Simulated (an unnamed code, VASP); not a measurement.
## Ba: VASP beside the unnamed code

```
CELL_PARAMETERS angstrom
3.59177 -2.51690 0.00000
3.59177 2.51690 0.00000
0.00000 0.00000 7.19005
ATOMIC_POSITIONS crystal
Ba 0.74677 0.25323 0.25000
Ba 0.25606 0.77973 0.75208
```

Change from the starting cell: one atom moved.

Alike in both runs: task single point; functional PBE; k mesh 10 × 10 × 6; occupations gaussian, width 0.1 eV; no spin polarisation.

|  | VASP | unnamed code |
| --- | --- | --- |
| version | VASP 6.6.1 | unnamed code |
| potentials or method | VASP PAW PBE potentials, release 64 (Ba_sv) | scalar-relativistic, plane waves, PAW |
| plane-wave cutoff (eV) | 520 | 420 |
| valence electrons in the cell | 20 | 20 |

The unnamed code gave:

```
gap on the k mesh at the Fermi level (eV) : none
pressure (GPa)                            : -0.2
rms of the force components (eV/Å)        : 0.022
```

Task: Estimate VASP's values.

Result: gap on the k mesh at the Fermi level (eV): none; pressure (GPa): -0.2; rms of the force components (eV/Å): 0.023.

Atom by atom the forces differ by 0.000 eV/Å (rms over components). A gap of «none» marks a metal or a gap that the smearing closes.

Spin-orbit coupling is off throughout.

Cost of the runs:

- unnamed code: 72 s of wall time on 1 thread (processor not recorded), started by `dft run input.yaml --threads 1 --pin off --max-ram 1331MiB --backend cpu --events-out ev --progress --plain --runs-dir out`.

Each time is that of a single run on a host shared with other jobs, which can slow it. A time includes anything else that the run computed. The unnamed code was a development build. These times show the scale of the cost.
